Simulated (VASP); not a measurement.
Here is a VASP 6.6.1 calculation.

INCAR

```
SYSTEM = Al15N16
PREC = Accurate ; ENCUT = 520
EDIFF = 1E-6 ; ISMEAR = -1
SIGMA = 0.01 ; LREAL = Auto
LASPH = .True. ; NELM = 200
ALGO = Normal ; ISIF = 2
LWAVE = .False. ; LCHARG = .False.
ISPIN = 2 ; MAGMOM = 0 0 0 0 0 0 0 0 0 0 0 0 0 0 0 0.33 -0.07 0.05 0.29 0.54 -0.1 0.04 0.02 0.11 -0.5 0.03 0.02 0.01 0.03 0.01 0
LORBIT = 11 ; NUPDOWN = 1.0
GGA = PE ; NBANDS = 88
GGA_COMPAT = .False.
```

File KPOINTS:

```
Automatic mesh
0
Gamma
  1 1 1
  0 0 0
```

File POSCAR:

```
Al15N16
1.0
    6.2604124000      0.0000000600      0.0000000000
   -3.1302062500      5.4216761500      0.0000000000
    0.0000000000      0.0000000000     10.0361163400
Al N
15 16
Direct
    0.2667606488      0.1723632984      0.2853741331
    0.3468428856      0.1624265181      0.7431417440
    0.1683898154      0.3372792729      0.9946907411
    0.3207129789      0.6814907196      0.2415274911
    0.1638656014      0.8182541464      0.5073170565
    0.3405348791      0.6690536062      0.7573812162
    0.1630117660      0.8463109679      1.0036173016
    0.8111907409      0.1664828231      0.2326786499
    0.6890870252      0.3269250891      0.5004388979
    0.8413987328      0.1615456042      0.7562162238
    0.6668025157      0.3400979529      0.9974667153
    0.8170876535      0.6658783836      0.2483370973
    0.6749062801      0.8251106919      0.5008203203
    0.8383935158      0.6632815849      0.7478642879
    0.6630106942      0.8321992748      0.9984134959
    0.3524578276      0.1503902034      0.4619138363
    0.1514067849      0.3458784588      0.1915623469
    0.3377223376      0.1720877371      0.9399340024
    0.1795167517      0.3322889342      0.7396904090
    0.3591988370      0.7069798845      0.4302857653
    0.1505745023      0.8550553118      0.2008141329
    0.3293290473      0.6767696703      0.9524834783
    0.1707789631      0.8254423293      0.6949962280
    0.8198665737      0.1412848960      0.4222919361
    0.6636530476      0.3465374744      0.1862506309
    0.8297991417      0.1649692688      0.9494415646
    0.6845098828      0.3293697206      0.6913111372
    0.8358740542      0.6557658280      0.4473720559
    0.6515413200      0.8295202141      0.1861564710
    0.8333070335      0.6720591288      0.9377441115
    0.6707072971      0.8317114182      0.6918716130
```

Potentials or basis: VASP PAW PBE potentials, release 64 (Al, N).

Launch:

```bash
$ cat potpaw_PBE.64/Al/POTCAR potpaw_PBE.64/N/POTCAR > POTCAR
$ mpirun -np 1 vasp_gam > vasp.out
```

Question: Predict the largest force.

Answer: 3.083 eV/Å.

Question: What does it give for the pressure?

Answer: 2.7 GPa.

Forces in eV/Å, atoms in the order of the input:
```
Al   2.323 -0.156 -2.020
Al   0.006 -0.017  0.132
Al  -0.094  0.026  0.031
Al   0.092  0.018  0.061
Al  -0.130  0.054 -0.033
Al   0.002  0.012  0.031
Al   0.002 -0.028  0.022
Al   0.059  0.159  0.153
Al  -0.270  0.161  0.130
Al  -0.088 -0.002  0.033
Al  -0.070 -0.013  0.355
Al   0.081 -0.113 -0.108
Al  -0.030 -0.013  0.062
Al  -0.011 -0.010  0.085
Al   0.003  0.045  0.091
N   -0.150 -0.042 -0.366
N   -0.030 -0.052  0.044
N   -0.095  0.022  0.043
N   -0.044 -0.028  0.037
N   -0.031  0.101  0.024
N    0.028  0.063 -0.015
N    0.013  0.029  0.000
N   -0.018  0.035  0.003
N   -0.815 -0.019  0.370
N   -0.572 -0.406  0.446
N   -0.081  0.036  0.048
N   -0.104  0.015  0.048
N   -0.050  0.088  0.012
N    0.075  0.091  0.086
N    0.002 -0.042  0.121
N   -0.002 -0.015  0.076
```

Caveat: the k points lie up to 1.16 Å⁻¹ apart, too coarse for converged energies, forces and pressures; the total moment is fixed, so each spin has its own Fermi level and the state may be an excited one.

The PBE single point behind this (31 atoms in its input) needed 5.3 min of wall time on one MPI rank of Intel Xeon (Emerald Rapids). The host was shared, so the time is rough.
